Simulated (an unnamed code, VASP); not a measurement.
# MgF2: VASP beside the unnamed code

```
CELL_PARAMETERS angstrom
3.71250 0.00000 0.00000
-1.85625 3.21512 0.00000
0.00000 0.00000 2.73983
ATOMIC_POSITIONS crystal
Mg 0.00000 0.00000 0.00000
F 0.66667 0.33333 0.50000
F 0.33333 0.66667 0.50000
```

Change from the starting cell: species swapped into the ErGa2 type (P6/mmm, No. 191).

Alike in both runs: functional PBE; k mesh 5 × 5 × 4; occupations gaussian, width 0.15 eV; no spin polarisation.

The unnamed code relaxed the structure, and its values are those at the end. VASP's run is a single point on that final structure, the one shown.

|  | VASP | unnamed code |
| --- | --- | --- |
| version | VASP 6.6.1 | unnamed code |
| potentials or method | VASP PAW PBE potentials, release 64 (Mg, F), cutoff 600 eV | scalar-relativistic, plane waves, PAW |
| valence electrons in the cell | 16 | 24 |

The unnamed code gave:

* gap on the k mesh at the Fermi level (eV): 1.14
* least direct gap on the mesh (eV): 2.06
* pressure (GPa): 0.0

Task: What did VASP give for the same quantities?

Result: gap on the k mesh at the Fermi level (eV): 1.10; least direct gap on the mesh (eV): 2.02; pressure (GPa): -0.9.

VASP's potentials hold 16 valence electrons a cell and the unnamed code's 24, so a difference there can come from the potentials and not from the codes.

The k mesh is coarse, so the values compare programs but aren't converged.

Time and hardware:

- unnamed code: 18 s of wall time on 1 thread of an Intel Xeon at 2.5 GHz (Skylake/Cascade Lake), started by `dft run input.yaml --threads 1 --pin off --max-ram 2560MiB --backend cpu --events-out ev --progress --plain --runs-dir out`.

Each run was timed once on a host shared with other jobs, which can slow it. The unnamed code's time covers its whole relaxation, of 8 steps. The unnamed code was a development build.
